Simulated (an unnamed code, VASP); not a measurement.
**RuS: VASP beside the unnamed code**

```
CELL_PARAMETERS angstrom
0.00000 2.48086 2.48086
2.48086 0.00000 2.48086
2.48086 2.48086 0.00000
ATOMIC_POSITIONS crystal
Ru 0.50000 0.50000 0.50000
S 0.00000 0.00000 0.00000
```

Alike in both runs: task single point; functional r2SCAN; k mesh 12 × 12 × 12; occupations gaussian, width 0.05 eV; no spin polarisation.

|  | VASP | unnamed code |
| --- | --- | --- |
| version | VASP 6.6.1 | unnamed code |
| potentials or method | VASP PAW PBE potentials, release 64 (Ru_pv, S) | scalar-relativistic, plane waves, PAW |
| plane-wave cutoff (eV) | 520 | 500 |
| valence electrons in the cell | 20 | 22 |

```csv
,VASP,unnamed code,unnamed code less VASP
gap on the k mesh at the Fermi level (eV),none,none,-
pressure (GPa),-5.9,-6.1,-0.18
```

VASP's potentials were made for PBE, not for r2SCAN. A gap of «none» marks a metal or a gap that the smearing closes. VASP's potentials hold 20 valence electrons a cell and the unnamed code's 22, so a difference there can come from the potentials and not from the codes.

Time and hardware:

- unnamed code: 3 s of wall time on 2 threads of an Arm Neoverse V2, started by `dft run input.yaml --threads 2 --pin off --max-ram 2662MiB --backend cpu --events-out ev --progress --plain --runs-dir out`.

Each time is that of a single run on a host shared with other jobs, which can slow it. A time includes anything else that the run computed. The unnamed code was a development build.
